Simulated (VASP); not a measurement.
Input of a VASP 6.6.1 run:

Contents of INCAR:

```
PREC = Accurate
ENCUT = 600
EDIFF = 1E-6
ISMEAR = -1
SIGMA = 0.05
LREAL = F
LASPH = T
NELM = 120
ALGO = Normal
ISIF = 2
LWAVE = F
LCHARG = F
GGA = PS
NBANDS = 10
GGA_COMPAT = F
```

File KPOINTS:

```
regular mesh
0
Gamma
  14 14 14
```

The input POSCAR:

```
Os
1.0
    0.0000000000      1.9450000000      2.0033500000
    1.9450000000      0.0000000000      2.0033500000
    1.9450000000      1.9450000000      0.0000000000
Os
1
Direct
    0.0000000000      0.0000000000      0.0000000000
```

Potentials or basis: VASP PAW PBE potentials, release 64 (Os).

Run with:

```console
$ cat potpaw_PBE.64/Os/POTCAR > POTCAR
$ mpirun -np 1 vasp_std > vasp.out
```

(1) Predict the band gap on the k mesh.

(2) Predict the pressure.

Answers

(1) zero (bands 4 and 5 overlap by 3.58 eV).

(2) -28.8 GPa.

Caveat: the cell differs from its parent crystal (zz strain of +3 %); the stress differs along the axes, from -34 to -26 GPa; the PAW data sets were made with another functional, which shifts forces and pressure a little; spin-orbit coupling is left out, which moves the levels of the heavy elements.

Timing: the PBEsol single point behind this took 23 s (wall time) on one MPI rank of Intel Xeon (Emerald Rapids). The host was shared with other jobs.
